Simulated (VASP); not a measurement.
# Hf8HO16 (a cell with a defect) in VASP: settings compared, part 2 of 2

VASP 6.6.1. Earlier steps stand in the parts before.

### 4 Single point, LDA

File INCAR:

```
SYSTEM = Hf8HO16
PREC = Accurate
ENCUT = 520
EDIFF = 1E-6
ISMEAR = -1
SIGMA = 0.01
LREAL = .False.
LASPH = .True.
NELM = 120
ALGO = Normal
ISIF = 2
LWAVE = .False.
LCHARG = .False.
NELECT = 178.0
NBANDS = 106
GGA_COMPAT = .False.
```

File KPOINTS:

```
Automatic mesh
0
Gamma
  1 1 1
  0.25 0.25 0.25
```

File POSCAR:

```
Hf8HO16
1.0
   -3.6047748000      3.6047748000      5.2647067900
    3.6047748000     -3.6047748000      5.2647067900
    3.6047748000      3.6047748000     -5.2647067900
Hf O H
8 16 1
Direct
    0.0319804600      0.0536434800      0.5524812300
    0.0098195200      0.4895162300      0.0329899900
    0.5107466700     -0.0131866500      0.0389348000
    0.5308531600      0.5437295400      0.5449426600
   -0.0029224600      0.0101042400      0.0418317300
    0.0198747600      0.5244195400      0.5186646700
    0.5424287700      0.0206545200      0.5317898600
    0.4689691700      0.4810464400      0.0153018200
    0.0886134800      0.4282111300      0.7676396600
    0.0087092900      0.8121294500      0.1833021700
    0.5729997100      0.3316544600      0.2428168400
    0.6068897100      0.9055430700      0.7874318200
    0.3565813300      0.1735684000      0.6643595100
    0.3841203900      0.6621245400      0.2830506100
    0.8969749300      0.1609650500      0.2865199200
    0.8599048700      0.6964610300      0.6903376100
    0.1735716500      0.3871159900      0.2899534400
    0.1757536700      0.8557797800      0.6768010800
    0.6763225000      0.3619380800      0.6836788800
    0.6742481900      0.8928299600      0.2967486900
    0.3189454200      0.0073766900      0.1837011600
    0.4051496400      0.6138764000      0.7929566700
    0.8924661100      0.1145297600      0.7880818400
    0.8052189900      0.4963798300      0.1660405200
    0.2460971600      0.2507575400     -0.0702572700
```

Potentials or basis: VASP PAW LDA potentials, release 64 (Hf_pv, O, H).

Command:

```console
cat potpaw_LDA.64/Hf_pv/POTCAR potpaw_LDA.64/O/POTCAR potpaw_LDA.64/H/POTCAR > POTCAR
mpirun -np 1 vasp_std > vasp.out
```

Wall time 60 s (1 thread of Intel Xeon 8481C, shared host); peak memory 0.33 GiB.

Results (log left out):

```
Free energy   : -261.4888 eV
Largest force : 0.305 eV/Å
```

Forces on the atoms (eV/Å):
```
Hf  -0.088 -0.090  0.152
Hf  -0.001 -0.072 -0.109
Hf  -0.056  0.102 -0.140
Hf  -0.048  0.071  0.191
Hf  -0.031 -0.034 -0.161
Hf   0.025 -0.017  0.000
Hf   0.008 -0.010  0.183
Hf  -0.085 -0.075 -0.004
O   -0.099  0.070 -0.022
O   -0.076  0.025  0.063
O    0.014 -0.107 -0.091
O   -0.077  0.104 -0.103
O    0.092  0.091 -0.088
O   -0.119  0.074  0.027
O   -0.106  0.104  0.076
O    0.036  0.049 -0.109
O    0.062 -0.111  0.072
O    0.062  0.006 -0.080
O    0.013 -0.010 -0.011
O    0.236 -0.155  0.114
O    0.006  0.024  0.047
O    0.106 -0.053 -0.004
O    0.094 -0.086 -0.020
O    0.036  0.101 -0.033
H   -0.003  0.001  0.051
```

Levels at points of the mesh, in eV from the Fermi level:
| k point | band 86 | band 87 | band 88 | band 89 | band 90 | band 91 | band 92 | band 93 |
| --- | --- | --- | --- | --- | --- | --- | --- | --- |
| (0.25, 0.25, 0.25) | -1.41 | -1.37 | -1.28 | -0.25 | 3.26 | 3.36 | 3.52 | 3.70 |

Caveat: the k points lie up to 1.06 Å⁻¹ apart, too coarse for converged energies, forces and pressures; the cell carries a net charge on a neutralising background, which shifts energy and pressure; the cell is charged against a uniform background, so pressure and absolute levels hang on convention; spin-orbit coupling is left out, which moves the levels of the heavy elements.

### 5 Single point, PBE

File INCAR:

```
SYSTEM = Hf8HO16
ALGO     = Normal         ! electronic algorithm
EDIFF    = 1E-6           ! SCF threshold, eV
ENCUT    = 520            ! plane-wave cutoff, eV
GGA      = PE             ! functional
GGA_COMPAT= .False.      
ISIF     = 2              ! what is computed and relaxed
ISMEAR   = -1             ! smearing method
LASPH    = .True.         ! aspherical terms in the spheres
LCHARG   = .False.        ! write CHGCAR
LREAL    = .False.        ! projectors in reciprocal space
LWAVE    = .False.        ! write WAVECAR
NBANDS   = 106            ! bands
NELECT   = 178.0        
NELM     = 120            ! most SCF steps
PREC     = Accurate       ! precision mode
SIGMA    = 0.01           ! smearing width, eV
```

KPOINTS is that of step 4.

File POSCAR:

```
Hf8HO16
1.0
   -3.6047748000      3.6047748000      5.2647067900
    3.6047748000     -3.6047748000      5.2647067900
    3.6047748000      3.6047748000     -5.2647067900
Hf O H
8 16 1
Direct
    0.0305125555      0.0622805595      0.5503701646
   -0.0123477608      0.5215814322     -0.0022022180
    0.5020367306      0.0016076886      0.0395794489
    0.4933994966      0.5431268749      0.5076716582
   -0.0177299701      0.0082440520      0.0323422423
    0.0450491584      0.5278300799      0.5216266214
    0.5453871080      0.0385532276      0.5418527116
    0.5005459987      0.5216216565      0.0377135903
    0.1243844314      0.4156314741      0.7841197181
    0.0076150384      0.8441881026      0.2034880237
    0.4797613345      0.3267452571      0.1727138405
    0.6101130454      0.9066114564      0.7799017015
    0.3753053882      0.1850048734      0.6998050197
    0.3994522545      0.6920752500      0.2824900463
    0.8475080252      0.1798586896      0.2839676698
    0.8659845120      0.6721761498      0.6881898697
    0.1935440463      0.3094646025      0.3543473784
    0.1659709672      0.8778976873      0.6864804703
    0.6597394217      0.3714757832      0.6676268653
    0.6871010690      0.8950243212      0.3066606269
    0.3151277740     -0.0153616646      0.1670861658
    0.4114656836      0.6437736769      0.8042985099
    0.9138524453      0.1543473022      0.8187476788
    0.8196283657      0.5028779268      0.1724479432
    0.1862605641      0.5387520707      0.2990992669
```

Potentials or basis: VASP PAW PBE potentials, release 64 (Hf_pv, O, H).

Command:

```console
cat potpaw_PBE.64/Hf_pv/POTCAR potpaw_PBE.64/O/POTCAR potpaw_PBE.64/H/POTCAR > POTCAR
mpirun -np 1 vasp_std > vasp.out
```

OUTCAR:

```text
SYSTEM = Hf8HO16
   EDIFF = 1E-6
   ENCUT = 520
   GGA = PE
   ISIF = 2
   ISMEAR = -1
   LASPH = .True.
   LREAL = .False.
   NELECT = 178.0
   NELM = 120
   PREC = Accurate

 ion  position               nearest neighbor table
   1  0.031  0.062  0.550-  18 2.02  20 2.08  10 2.10   9 2.11  13 2.16  15 2.30  23 2.32   8 3.40
                             5 3.43   2 3.43   7 3.53   6 3.53   3 3.56   3 3.71   2 3.80   7 3.80
   2  0.988  0.522  0.998-  25 1.85  10 2.00  19 2.06   9 2.09  23 2.23  24 2.23  14 2.46  16 2.76
                             7 3.40   1 3.43   5 3.44   4 3.59   6 3.62   8 3.62   4 3.63   8 3.73
   3  0.502  0.002  0.040-  21 2.05  11 2.10  15 2.11  22 2.13  18 2.17  12 2.21  20 2.25   7 3.39
                             6 3.42   8 3.51   5 3.55   1 3.56   4 3.57   4 3.70   1 3.71   5 3.78
[... 354 lines left out ...]
  external PRESSURE =      57.4574937 kB  Pullay stress =       0.0000000 kB

 VOLUME and BASIS-vectors are now :
 -----------------------------------------------------------------------------
  energy-cutoff  :      520.00
  volume of cell :      273.65
      direct lattice vectors                 reciprocal lattice vectors
    -3.604774800  3.604774800  5.264706790     0.000000000  0.138704920  0.094972051
     3.604774800 -3.604774800  5.264706790     0.138704920  0.000000000  0.094972051
     3.604774800  3.604774800 -5.264706790     0.138704920  0.138704920  0.000000000

 POSITION                                       TOTAL-FORCE (eV/Angst)
 -----------------------------------------------------------------------------------
      2.09848      1.86944     -2.40901        -0.060189     -0.020780      0.049608
      1.91676      5.27692      2.69256        -0.029206     -0.154982      0.039810
     -1.66126      1.94661      2.44317        -0.025206     -0.036234     -0.051070
      2.00930      1.65079      2.78427        -0.007631      0.025538     -0.005847
     -3.39456      3.62773      5.04449        -0.037375      0.057824     -0.014242
      3.62066      0.14003      0.26983        -0.167559      0.019330      0.061146
[... 17 lines left out ...]
     -0.52018      1.76345      6.05472        -0.001053     -0.007921     -0.015467
      2.34884     -0.19247      2.24231         0.838701     -0.012481     -0.179788
 -----------------------------------------------------------------------------------
    total drift:                               -0.000536      0.000145      0.000083

  FREE ENERGIE OF THE ION-ELECTRON SYSTEM (eV)
  ---------------------------------------------------
  free  energy   TOTEN  =      -238.8802126733 eV

  energy  without entropy=     -238.8802126733  energy(sigma->0) =     -238.88021267
```

Wall time 2.1 min (1 thread of Intel Xeon (Emerald Rapids), shared host); peak memory 0.42 GiB.

What came out:

```yaml
Free_energy: -238.8802 eV
Largest_force: 0.858 eV/Å
```

Forces on the atoms (eV/Å):
```
Hf  -0.060 -0.021  0.050
Hf  -0.029 -0.155  0.040
Hf  -0.025 -0.036 -0.051
Hf  -0.008  0.026 -0.006
Hf  -0.037  0.058 -0.014
Hf  -0.168  0.019  0.061
Hf  -0.086 -0.034  0.057
Hf  -0.053 -0.045 -0.050
O   -0.047  0.045  0.005
O   -0.010 -0.060  0.037
O    0.042 -0.128 -0.101
O   -0.055  0.058  0.035
O   -0.041  0.033 -0.010
O   -0.094  0.075  0.060
O    0.019 -0.041  0.008
O   -0.051  0.045  0.022
O   -0.121  0.079 -0.078
O    0.007 -0.008 -0.004
O   -0.013  0.011 -0.041
O    0.026  0.031  0.038
O   -0.097  0.065  0.015
O    0.012 -0.018  0.043
O    0.053  0.022  0.080
O   -0.001 -0.008 -0.015
H    0.839 -0.012 -0.180
```

Caveat: the k points lie up to 1.06 Å⁻¹ apart, too coarse for converged energies, forces and pressures; the cell carries a net charge on a neutralising background, which shifts energy and pressure; the cell is charged against a uniform background, so pressure and absolute levels hang on convention; spin-orbit coupling is left out, which moves the levels of the heavy elements.
